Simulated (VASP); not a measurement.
Na3AlO3: single point with PBE

Crystal: Na3AlO3.

```xyz
7
Lattice="3.3025 -3.4930 0.0000 3.3025 3.4930 0.0000 0.0000 0.0000 7.3270" Properties=species:S:1:pos:R:3 pbc="T T T"
Na    1.6513    1.7465    3.6635
Na    1.6513   -1.7465    3.6635
Na    0.0000    0.0000    3.6635
Al    0.0000    0.0000    0.0000
O     0.0000    0.0000    1.6359
O     0.0000    0.0000    5.6910
O     3.3025    0.0000    3.6635
```

The cell was generated, and may not be a known phase.

```
Program                : VASP 6.6.1
Task                   : single point
Functional             : PBE
Potentials or basis    : VASP PAW PBE potentials, release 64 (Na_pv, Al, O)
Cutoff                 : 600 eV
k mesh                 : 3 × 3 × 2
Occupations            : gaussian, width 0.15 eV
Spin                   : no spin polarisation
Dipole correction      : no
Further INCAR settings : ALGO = Normal; EDIFF = 1e-06; NBANDS = 30
```

```yaml
Pressure: 0.4 GPa
Largest_force: 0.030 eV/Å
Band_gap_on_the_k_mesh: 0.03 eV (least direct gap 0.13 eV)
```

Forces in eV/Å, atoms in the order of the input:
```
Na   0.000  0.000  0.000
Na   0.000  0.000  0.000
Na   0.000  0.000  0.000
Al   0.000  0.000  0.000
O    0.000  0.000  0.030
O    0.000  0.000 -0.030
O    0.000  0.000  0.000
```

Stress tensor (GPa, compression positive):
```
0.36 0.00 0.00
0.00 0.01 0.00
0.00 0.00 0.80
```

Levels at points of the mesh, in eV from the valence-band top:
```tsv
k point	band 18	band 19	band 20	band 21	band 22	band 23	band 24	band 25
(0.00, 0.00, 0.00)	-2.58	-0.47	-0.45	-0.10	0.03	3.09	4.90	5.08
(0.00, 0.00, 0.50)	-2.60	-0.47	-0.44	-0.34	0.85	2.00	5.11	5.16
```

It took 70 s on 1 thread of Intel Xeon 8481C, with other jobs on the host, peak memory 0.31 GiB.

Caveat: the k points lie up to 0.44 Å⁻¹ apart; the smearing spreads over this small gap; semilocal functionals underestimate gaps, and a narrow one can read as zero. A k mesh can miss the band edges.
